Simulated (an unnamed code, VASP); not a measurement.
Two plane-wave programs on Be3ZnSe4

```
CELL_PARAMETERS angstrom
3.79575 0.00000 0.00000
0.00000 3.79575 0.00000
0.00000 0.00000 10.47808
ATOMIC_POSITIONS crystal
Be 0.50000 0.50000 0.73714
Be 0.00000 0.00000 0.50000
Be 0.50000 0.50000 0.26286
Zn 0.00000 0.00000 0.00000
Se 0.00000 0.50000 0.85367
Se 0.50000 0.00000 0.61835
Se 0.50000 0.00000 0.14633
Se 0.00000 0.50000 0.38165
```

Alike in both runs: functional PBE; k mesh 3 × 3 × 2; occupations gaussian, width 0.15 eV; no spin polarisation.

The unnamed code relaxed the structure, and its values are those at the end. VASP's run is a single point on that final structure, the one shown.

|  | VASP | unnamed code |
| --- | --- | --- |
| version | VASP 6.6.1 | unnamed code |
| potentials or method | VASP PAW PBE potentials, release 64 (Be, Zn, Se) | scalar-relativistic, plane waves, PAW |
| plane-wave cutoff (eV) | 600 | 420 |
| valence electrons in the cell | 42 | 82 |

```csv
,VASP,unnamed code,unnamed code less VASP
gap on the k mesh at the Fermi level (eV),2.52,2.53,+0.008
least direct gap on the mesh (eV),2.52,2.53,+0.008
pressure (GPa),0.4,0.2,-0.19
rms of the force components (eV/Å),0.024,0.020,-0.0038
```

VASP's potentials hold 42 valence electrons a cell and the unnamed code's 82, so a difference there can come from the potentials and not from the codes.

The k mesh is coarse, so the values compare programs but aren't converged.

Run times:

|  | unnamed code | VASP |
| --- | --- | --- |
| wall time | 9.6 s | not given |
| run on | 1 thread | 1 core |
| processor | Intel Xeon 6975P-C (Granite Rapids) | Intel Xeon 8259CL |
| launch command | `dft run input.yaml --threads 1 --pin off --max-ram 2560MiB --backend cpu --events-out ev --progress --plain --runs-dir out` | `mpirun -np 1 vasp_std > vasp.out` |

Each run was timed once on a shared host, so it is rough. The unnamed code's time covers its whole relaxation, of 4 steps. The unnamed code was a development build.
